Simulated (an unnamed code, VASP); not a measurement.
## Two plane-wave programs on YbSe2

```
CELL_PARAMETERS angstrom
0.00000 3.34029 3.34029
3.37370 0.00000 3.34029
3.37370 3.34029 0.00000
ATOMIC_POSITIONS crystal
Yb 0.00000 0.00000 0.00000
Se 0.25000 0.25000 0.25000
Se 0.75000 0.75000 0.75000
```

Change from the starting cell: strain e1 = +0.01, atoms carried along.

Alike in both runs: task single point; functional PBEsol; k mesh 8 × 8 × 8; occupations gaussian, width 0.05 eV; collinear spin.

|  | VASP | unnamed code |
| --- | --- | --- |
| version | VASP 6.6.1 | unnamed code |
| potentials or method | VASP PAW PBE potentials, release 64 (Yb, Se) | scalar-relativistic, plane waves, PAW |
| plane-wave cutoff (eV) | 520 | 420 |
| valence electrons in the cell | 36 | 56 |

|  | VASP | unnamed code | unnamed code less VASP |
| --- | --- | --- | --- |
| gap on the k mesh at the Fermi level (eV) | none | none | - |
| pressure (GPa) | -0.5 | -0.6 | -0.02 |
| traceless stress, the component that is largest in VASP (GPa) | 1.16 | 1.16 | +0.006 |
| net moment per atom (μB) | 0.00 | 0.00 | 0.000 |

VASP's potentials were made for PBE, not for PBEsol. A gap of «none» marks a metal or a gap that the smearing closes. VASP's potentials hold 36 valence electrons a cell and the unnamed code's 56, so a difference there can come from the potentials and not from the codes. The unnamed code's warnings: given moment on shells, seeded moment not kept.

Neither program's run includes spin-orbit coupling.

How long it took:

|  | VASP | unnamed code |
| --- | --- | --- |
| wall time | not given | 18 s |
| run on | 1 core | 4 threads |
| processor | Intel Xeon Platinum 8259CL (Skylake/Cascade Lake) | not recorded |
| launch command | `mpirun -np 1 vasp_std > vasp.out` | `dft run input.yaml --threads 4 --pin off --max-ram 4096MiB --backend cpu --events-out ev --progress --plain --runs-dir out` |

Each time is that of a single run on a host shared with other jobs, which can slow it. A run may also have computed things that aren't shown. The unnamed code was a development build.
